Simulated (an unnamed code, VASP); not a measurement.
**YPdC6N6 in VASP and in the unnamed code**

```
CELL_PARAMETERS angstrom
0.00000 5.31800 5.31800
5.31800 0.00000 5.31800
5.31800 5.31800 0.00000
ATOMIC_POSITIONS crystal
Y 0.50000 0.50000 0.50000
Pd 0.00000 0.00000 0.00000
C 0.81779 0.18221 0.18221
C 0.18221 0.81779 0.18221
C 0.18221 0.18221 0.81779
C 0.18221 0.81779 0.81779
C 0.81779 0.18221 0.81779
C 0.81779 0.81779 0.18221
N 0.70778 0.29222 0.29222
N 0.29222 0.70778 0.29222
N 0.29222 0.29222 0.70778
N 0.29222 0.70778 0.70778
N 0.70778 0.29222 0.70778
N 0.70778 0.70778 0.29222
```

Alike in both runs: task single point; functional PBE; k mesh 4 × 4 × 4; occupations gaussian, width 0.1 eV; no spin polarisation.

```csv
,VASP,unnamed code
version,VASP 6.6.1,unnamed code
potentials or method,"VASP PAW PBE potentials, release 64 (Y_sv, Pd_sv_GW, C, N)","scalar-relativistic, plane waves, PAW"
plane-wave cutoff (eV),700,420
valence electrons in the cell,83,83
```

The unnamed code gave:

* gap on the k mesh at the Fermi level (eV): none
* pressure (GPa): 9.5
* rms of the force components (eV/Å): 1.202

Question: What did VASP give for the same quantities?

Answer: gap on the k mesh at the Fermi level (eV): none; pressure (GPa): 9.7; rms of the force components (eV/Å): 1.008.

Atom by atom the forces differ by 0.195 eV/Å (rms over components). A gap of «none» marks a metal or a gap that the smearing closes.

Noted on VASP's run: the standard files for N, O and F lose accuracy on very short bonds.

Run times:

|  | VASP | unnamed code |
| --- | --- | --- |
| wall time | not given | 5.6 s |
| run on | 1 core | 1 thread |
| processor | AMD EPYC 7571 | Intel Xeon 6975P-C (Granite Rapids) |
| launch command | `mpirun -np 1 vasp_std > vasp.out` | `dft run input.yaml --threads 1 --pin off --max-ram 2560MiB --backend cpu --events-out ev --progress --plain --runs-dir out` |

Each run was timed once on a shared host, so it is rough. A time includes anything else that the run computed. The unnamed code was a development build.
